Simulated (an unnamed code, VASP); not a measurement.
**C: VASP beside the unnamed code**

```xyz
2
Lattice="1.5255 0.8807 2.8288 -1.5255 0.8807 2.8288 0.0000 -1.7615 2.8288" Properties=species:S:1:pos:R:3 pbc="T T T"
C     0.0000    0.0000    1.9310
C     0.0000    0.0000    6.5554
```

Alike in both runs: task relaxation of cell and atoms; functional r2SCAN; k mesh 6 × 6 × 6; occupations gaussian, width 0.1 eV; no spin polarisation.

|  | VASP | unnamed code |
| --- | --- | --- |
| version | VASP 6.6.1 | unnamed code |
| potentials or method | VASP PAW PBE potentials, release 64 (C_h) | scalar-relativistic, plane waves, PAW |
| plane-wave cutoff (eV) | 1430 | 500 |
| valence electrons in the cell | 8 | 8 |

|  | VASP | unnamed code | unnamed code less VASP |
| --- | --- | --- | --- |
| gap on the k mesh at the Fermi level, each at its own relaxed structure (eV) | 4.39 | 0.71 | -3.682 |
| relaxed volume (Å³/atom) | 5.64 | 8.75 | +3.110 |
| relaxed length of the cell vector where the two differ most in proportion (Å) | 2.516 | 3.635 | +1.1181 |

VASP's potentials were made for PBE, not for r2SCAN. One of these differences is far larger than is usual between the two programs; its cause wasn't traced.

Noted on VASP's run: the volume moved by over 15 %.
